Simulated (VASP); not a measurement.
# Ta3N5 (Cmcm) in VASP: single point with PBE0

Aim: the single point of Ta3N5 with PBE0.

All numbers are computed with VASP 6.6.1; they aren't measurements. Logs are shortened: lines on timing, memory, paths and dates and some standing lists are left out, and cuts for length are marked.

### 1 The cell of the first run

The structure is orthorhombic, space group Cmcm (No. 63). The conventional cell has a = 3.873 Å, b = 10.259 Å, c = 10.296 Å, α = 90.00°, β = 90.00°, γ = 90.00°. Within 2.7 Å of Ta (site symmetry m2m) lie 6 N at 2.05 to 2.14 Å. Within 2.6 Å of Ta (site symmetry m) lie 6 N at 1.95 to 2.26 Å. N (site symmetry m2m) has 4 Ta at 2.05 to 2.23 Å and 4 N at 2.69 Å within 2.7 Å. N (site symmetry m) has 3 Ta at 1.95 to 2.05 Å and 3 N at 2.63 to 2.72 Å within 2.8 Å. N (site symmetry m) has 4 Ta at 2.03 to 2.26 Å and 5 N at 2.69 to 2.74 Å within 2.8 Å.

### 2 Single point, PBE0

File POSCAR:

```
Ta3N5
1.0
    1.9363702300     -5.1292931000      0.0000000000
    1.9363702300      5.1292931000      0.0000000000
    0.0000000000      0.0000000000     10.2958857400
Ta N
6 10
Direct
    0.8033444600      0.1966555400      0.2500000000
    0.1966555400      0.8033444600      0.7500000000
    0.8665597400      0.1334402600      0.5600175200
    0.1334402600      0.8665597400      0.0600175200
    0.1334402600      0.8665597400      0.4399824800
    0.8665597400      0.1334402600      0.9399824800
    0.2370165800      0.7629834200      0.2500000000
    0.7629834200      0.2370165800      0.7500000000
    0.9530125100      0.0469874900      0.1187090500
    0.0469874900      0.9530125100      0.6187090500
    0.0469874900      0.9530125100      0.8812909500
    0.9530125100      0.0469874900      0.3812909500
    0.6921221600      0.3078778400      0.0740723000
    0.3078778400      0.6921221600      0.5740723000
    0.3078778400      0.6921221600      0.9259277000
    0.6921221600      0.3078778400      0.4259277000
```

File INCAR.step1:

```
SYSTEM = Ta3N5
PREC     = Accurate       ! precision mode
ENCUT    = 520            ! plane-wave cutoff, eV
EDIFF    = 1E-5           ! SCF threshold, eV
ISMEAR   = -1             ! smearing method
SIGMA    = 0.02           ! smearing width, eV
LREAL    = Auto         
LASPH    = .TRUE.         ! aspherical terms in the spheres
NELM     = 80             ! most SCF steps
ALGO     = Normal         ! electronic algorithm
ISIF     = 2              ! what is computed and relaxed
LWAVE    = .TRUE.         ! write WAVECAR
LCHARG   = .FALSE.        ! write CHGCAR
NBANDS   = 72             ! bands
GGA      = PE             ! functional
KPAR     = 8
```

File INCAR.step2:

```
SYSTEM = Ta3N5
PREC     = Accurate       ! precision mode
ENCUT    = 520            ! plane-wave cutoff, eV
EDIFF    = 1E-6           ! SCF threshold, eV
ISMEAR   = -1             ! smearing method
SIGMA    = 0.02           ! smearing width, eV
LREAL    = Auto         
LASPH    = .TRUE.         ! aspherical terms in the spheres
NELM     = 80             ! most SCF steps
ALGO     = Normal         ! electronic algorithm
ISIF     = 2              ! what is computed and relaxed
LWAVE    = .FALSE.        ! write WAVECAR
LCHARG   = .FALSE.        ! write CHGCAR
GGA      = PE             ! functional
LHFCALC  = .TRUE.         ! exact exchange
AEXX     = 0.25           ! exact-exchange fraction
PRECFOCK = Fast         
NBANDS   = 72             ! bands
ISTART   = 1            
KPAR     = 8
```

File KPOINTS:

```
regular mesh
0
G
  4 4 2
  0 0 0
```

Potentials or basis: VASP PAW PBE potentials, release 64 (Ta_pv, N).

The run is started by

```bash
cat potpaw_PBE.64/Ta_pv/POTCAR potpaw_PBE.64/N/POTCAR > POTCAR
cp INCAR.step1 INCAR
mpirun -np 8 vasp_std > vasp.out
cp INCAR.step2 INCAR
mpirun -np 8 vasp_std > vasp.out
```

OUTCAR:

```text
SYSTEM = Ta3N5
   PREC = Accurate
   ENCUT = 520
   EDIFF = 1E-6
   ISMEAR = -1
   LREAL = Auto
   LASPH = .TRUE.
   NELM = 80
   ISIF = 2
   GGA = PE
   LHFCALC = .TRUE.
   AEXX = 0.25
   PRECFOCK = Fast
   ISTART = 1

 ion  position               nearest neighbor table
   1  0.803  0.197  0.250-   9 2.05  12 2.05   7 2.05   7 2.05  16 2.14  13 2.14   6 3.26   3 3.26
                             4 3.26   4 3.26   5 3.26   5 3.26
   2  0.197  0.803  0.750-  10 2.05  11 2.05   8 2.05   8 2.05  15 2.14  14 2.14   5 3.26   4 3.26
                             3 3.26   3 3.26   6 3.26   6 3.26
   3  0.867  0.133  0.560-  10 1.95  14 2.03  14 2.03  12 2.04   8 2.23  16 2.26   5 3.00   1 3.26
                             2 3.26   2 3.26   5 3.32   5 3.32
   4  0.133  0.867  0.060-   9 1.95  13 2.03  13 2.03  11 2.04   7 2.23  15 2.26   6 3.00   2 3.26
                             1 3.26   1 3.26   6 3.32   6 3.32
   5  0.133  0.867  0.440-  12 1.95  16 2.03  16 2.03  10 2.04   7 2.23  14 2.26   3 3.00   2 3.26
                             1 3.26   1 3.26   3 3.32   3 3.32
   6  0.867  0.133  0.940-  11 1.95  15 2.03  15 2.03   9 2.04   8 2.23  13 2.26   4 3.00   1 3.26
                             2 3.26   2 3.26   4 3.32   4 3.32
   7  0.237  0.763  0.250-   1 2.05   1 2.05   5 2.23   4 2.23
   8  0.763  0.237  0.750-   2 2.05   2 2.05   6 2.23   3 2.23
   9  0.953  0.047  0.119-   4 1.95   6 2.04   1 2.05
  10  0.047  0.953  0.619-   3 1.95   5 2.04   2 2.05
  11  0.047  0.953  0.881-   6 1.95   4 2.04   2 2.05
  12  0.953  0.047  0.381-   5 1.95   3 2.04   1 2.05
  13  0.692  0.308  0.074-   4 2.03   4 2.03   1 2.14   6 2.26
  14  0.308  0.692  0.574-   3 2.03   3 2.03   2 2.14   5 2.26
  15  0.308  0.692  0.926-   6 2.03   6 2.03   2 2.14   4 2.26
  16  0.692  0.308  0.426-   5 2.03   5 2.03   1 2.14   3 2.26

  LATTYP: Found a base centered orthorhombic cell.
 ALAT       =     3.8727404600
 B/A-ratio  =     2.6489216889
 C/A-ratio  =     2.6585529927

  Lattice vectors:

 A1 = (   1.9363702300,  -5.1292931000,   0.0000000000)
 A2 = (   1.9363702300,   5.1292931000,   0.0000000000)
 A3 = (   0.0000000000,   0.0000000000,  10.2958857400)

Analysis of symmetry for initial positions (statically):
=====================================================================
 Subroutine PRICEL returns:
 Original cell was already a primitive cell.

 Routine SETGRP: Setting up the symmetry group for a
 base centered orthorhombic supercell.

 Subroutine GETGRP returns: Found  8 space group operations
 (whereof  4 operations were pure point group operations)
 out of a pool of  8 trial point group operations.

The static configuration has the point symmetry C_2h.
 The point group associated with its full space group is D_2h.

Analysis of symmetry for dynamics (positions and initial velocities):
=====================================================================
 Subroutine PRICEL returns:
 Original cell was already a primitive cell.

 Routine SETGRP: Setting up the symmetry group for a
 base centered orthorhombic supercell.

 Subroutine GETGRP returns: Found  8 space group operations
 (whereof  4 operations were pure point group operations)
 out of a pool of  8 trial point group operations.

The dynamic configuration has the point symmetry C_2h.
 The point group associated with its full space group is D_2h.

 Subroutine INISYM returns: Found  8 space group operations
 (whereof  4 operations are pure point group operations),
 and found     1 'primitive' translations

----------------------------------------------------------------------------------------

                                     Primitive cell

  volume of cell :     204.5218

  direct lattice vectors                    reciprocal lattice vectors
     1.936370230 -5.129293100  0.000000000     0.258215083 -0.097479319  0.000000000
     1.936370230  5.129293100  0.000000000     0.258215083  0.097479319  0.000000000
     0.000000000  0.000000000 10.295885740     0.000000000  0.000000000  0.097126175

  length of vectors
     5.482625044  5.482625044 10.295885740     0.276002259  0.276002259  0.097126175

  position of ions in fractional coordinates (direct lattice)
     0.803344460  0.196655540  0.250000000
     0.196655540  0.803344460  0.750000000
[... 48 lines left out ...]

  Length of vectors
     0.069000565  0.069000565  0.048563087

  Shift w.r.t. Gamma in fractional coordinates (k-lattice)
     0.000000000  0.000000000  0.000000000

 Subroutine IBZKPT returns following result:
 ===========================================

 Found     14 irreducible k-points:

 Following reciprocal coordinates:
            Coordinates               Weight
  0.000000  0.000000  0.000000      1.000000
  0.250000 -0.000000  0.000000      4.000000
  0.500000 -0.000000  0.000000      2.000000
  0.250000  0.250000  0.000000      2.000000
  0.500000  0.250000  0.000000      4.000000
 -0.250000  0.250000  0.000000      2.000000
  0.500000  0.500000  0.000000      1.000000
  0.000000  0.000000  0.500000      1.000000
  0.250000 -0.000000  0.500000      4.000000
  0.500000 -0.000000  0.500000      2.000000
  0.250000  0.250000  0.500000      2.000000
  0.500000  0.250000  0.500000      4.000000
 -0.250000  0.250000  0.500000      2.000000
  0.500000  0.500000  0.500000      1.000000
   k-points           NKPTS =     14   k-points in BZ     NKDIM =     32   number of bands    NBANDS=     72
   number of dos      NEDOS =    301   number of ions     NIONS =     16
   total plane-waves  NPLWV = 141120
   dimension x,y,z NGX =    42 NGY =   42 NGZ =   80
   dimension x,y,z NGXF=    84 NGYF=   84 NGZF=  160
   ions per type =               6  10
   NGX,Y,Z   is equivalent  to a cutoff of  12.74, 12.74, 12.92 a.u.
   NGXF,Y,Z  is equivalent  to a cutoff of  25.47, 25.47, 25.83 a.u.
 SYSTEM =  Ta3N5
   PREC   = accura    normal or accurate (medium, high low for compatibility)
   ISTART =      1    job   : 0-new  1-cont  2-samecut
   ICHARG =      0    charge: 1-file 2-atom 10-const
   ISPIN  =      1    spin polarized calculation?
   LNONCOLLINEAR =      F non collinear calculations
   LSORBIT =      F    spin-orbit coupling
   LASPH  =      T    aspherical Exc in radial PAW
   ENCUT  =  520.0 eV  38.22 Ry    6.18 a.u.  10.19 10.19 19.14*2*pi/ulx,y,z
   NELM   =     80;   NELMIN=  2; NELMDL=  0     # of ELM steps
   EDIFF  = 0.1E-05   stopping-criterion for ELM
   LREAL  =      T    real-space projection
   EDIFFG = 0.1E-04   stopping-criterion for IOM
   NSW    =      0    number of steps for IOM
   IBRION =     -1    ionic relax: 0-MD 1-quasi-New 2-CG
   NFREE  =      0    steps in history (QN), initial steepest desc. (CG)
   ISIF   =      2    stress and relaxation
   ISYM   =      3    0-nonsym 1-usesym 2-fastsym
   POTIM  = 0.5000    time-step for ionic-motion
   TEBEG  =    0.0;   TEEND  =   0.0 temperature during run
   PSTRESS=    0.0 pullay stress
   NELECT =     116.0000    total number of electrons
   NUPDOWN=      -1.0000    fix difference up-down
   EMIN   =  10.00;   EMAX   =-10.00  energy-range for DOS
   EFERMI =   0.00;   METHOD = LEGACY
   ISMEAR =    -1;   SIGMA  =   0.02  broadening in eV -4-tet -1-fermi 0-gaus
   EFERMI_NEDOS =   21; number of points for ismear=-14 and -15
   IALGO  =     38    algorithm
   IMIX   =      1    mixing-type and parameters
     AMIX     =   0.40;   BMIX     =  1.00
     AMIX_MAG =   1.60;   BMIX_MAG =  1.00
  volume/ion in A,a.u.               =      12.78        86.26
  Fermi-wavevector in a.u.,A,eV,Ry     =   1.355130  2.560824 24.985429  1.836377
  Thomas-Fermi vector in A             =   2.482243
   LORBIT       =      0    0 simple, 1 ext, 2 COOP (PROOUT), +10 PAW based schemes
   GGA     = PE    functional components
   LHFCALC =     T    Hartree Fock is set to
   PRECFOCK=fast      Normal, Fast or Accurate (Low or Medium for compatibility)
   ENCUT4O =  -1.0   cutoff for four orbital integrals eV
   NKREDX  =     1    reduce k-point grid by
   NKREDY  =     1    reduce k-point grid by
   NKREDZ  =     1    reduce k-point grid by
   AEXX    =    0.2500 exact exchange contribution
   HFSCREEN=    0.0000 screening length (either q_TF or 0.3 A-1)
   HFSCREENC=   0.0000 screening length for correlation (either q_TF or 0.3 A-1)
   ENCUTFOCK=  -1.0 apply spherical cutoff to Coloumb kernel
   IVDW    =     0    specifies the selected vdW correction
   LEPSILON=     F    determine dielectric tensor
   LRPA    =     F    only Hartree local field effects (RPA)
 non-spin polarized calculation
  energy-cutoff  :      520.00
  volume of cell :      204.52
 maximum number of plane-waves:      5516
 NGX is ok and might be reduce to    42

 number of electron     115.9999996 magnetization

 Free energy of the ion-electron system (eV)
  ---------------------------------------------------
  ext. energy  EPLUGINS =         0.00000000
  ---------------------------------------------------
  free energy    TOTEN  =      -215.08391288 eV

  energy without entropy =     -215.08391288  energy(sigma->0) =     -215.08391288

 E-fermi :   3.4115     XC(G=0):  -8.8231

 val. band max:        2.9019679676   @ k =   0.0000   0.0000   0.0000
 cond. band min:       5.8491969869   @ k =   0.5000   0.5000   0.0000
 fundamental gap:      2.9472290193
 Fermi energy:         3.4115206369

 k-point     1 :       0.0000    0.0000    0.0000
  band No.  band energies     occupation
      1     -34.2531      2.00000
      2     -34.2315      2.00000
      3     -34.1967      2.00000
      4     -34.0641      2.00000
      5     -34.0602      2.00000
      6     -34.0533      2.00000
[... 1011 lines left out ...]
     69       9.0569      0.00000
     70       9.0569      0.00000
 [bands above 70 left out]

------------------------ aborting loop because EDIFF is reached ----------------------------------------

  FORCE on cell =-STRESS in cart. coord.  units (eV):
  Direction    XX          YY          ZZ          XY          YZ          ZX
  --------------------------------------------------------------------------------------
  -------------------------------------------------------------------------------------
  Total       -1.0350207     -2.0851889     -2.4648151      0.0000000     -0.0000000      0.0000000
  in kB       -8.1081165    -16.3348955    -19.3088013      0.0000000     -0.0000000      0.0000000
  external PRESSURE =     -14.5839378 kB  Pullay stress =       0.0000000 kB

 VOLUME and BASIS-vectors are now :
 -----------------------------------------------------------------------------
  energy-cutoff  :      520.00
  volume of cell :      204.52
      direct lattice vectors                 reciprocal lattice vectors
     1.936370230 -5.129293100  0.000000000     0.258215083 -0.097479319  0.000000000
     1.936370230  5.129293100  0.000000000     0.258215083  0.097479319  0.000000000
     0.000000000  0.000000000 10.295885740     0.000000000  0.000000000  0.097126175

 POSITION                                       TOTAL-FORCE (eV/Angst)
 -----------------------------------------------------------------------------------
      1.93637     -3.11189      2.57397         0.000000     -0.003037      0.000000
      1.93637      3.11189      7.72191         0.000000      0.003037      0.000000
      1.93637     -3.76038      5.76588         0.000000     -0.066798     -0.085177
      1.93637      3.76038      0.61793         0.000000      0.066798     -0.085177
      1.93637      3.76038      4.53001         0.000000      0.066798      0.085177
      1.93637     -3.76038      9.67795         0.000000     -0.066798      0.085177
[... 8 lines left out ...]
      1.93637      1.97090      9.53325         0.000000      0.100119     -0.047809
      1.93637     -1.97090      4.38530         0.000000     -0.100119     -0.047809
 -----------------------------------------------------------------------------------
    total drift:                                0.000000      0.000000      0.000000

  FREE ENERGIE OF THE ION-ELECTRON SYSTEM (eV)
  ---------------------------------------------------
  free  energy   TOTEN  =      -215.0839128795 eV

  energy  without entropy=     -215.0839128795  energy(sigma->0) =     -215.08391288
```

Run time: 40 min. Hardware: 8 MPI ranks of Intel Xeon 6975P-C (Granite Rapids), shared host; peak memory 0.61 GiB.

Results:

| Property | Result |
| --- | --- |
| Free energy | -215.0839 eV |
| Pressure | -1.5 GPa |
| Largest force | 0.111 eV/Å |
| Band gap on the k mesh | 2.95 eV (least direct gap 3.14 eV) |

Forces on the atoms (eV/Å):
```
Ta   0.000 -0.003  0.000
Ta   0.000  0.003  0.000
Ta   0.000 -0.067 -0.085
Ta   0.000  0.067 -0.085
Ta   0.000  0.067  0.085
Ta   0.000 -0.067  0.085
N    0.000  0.031  0.000
N    0.000 -0.031  0.000
N    0.000 -0.005 -0.084
N    0.000  0.005 -0.084
N    0.000  0.005  0.084
N    0.000 -0.005  0.084
N    0.000 -0.100  0.048
N    0.000  0.100  0.048
N    0.000  0.100 -0.048
N    0.000 -0.100 -0.048
```

Caveat: the k points lie up to 0.43 Å⁻¹ apart; the PAW data sets were made with another functional, which shifts forces and pressure a little; spin-orbit coupling is left out, which moves the levels of the heavy elements.
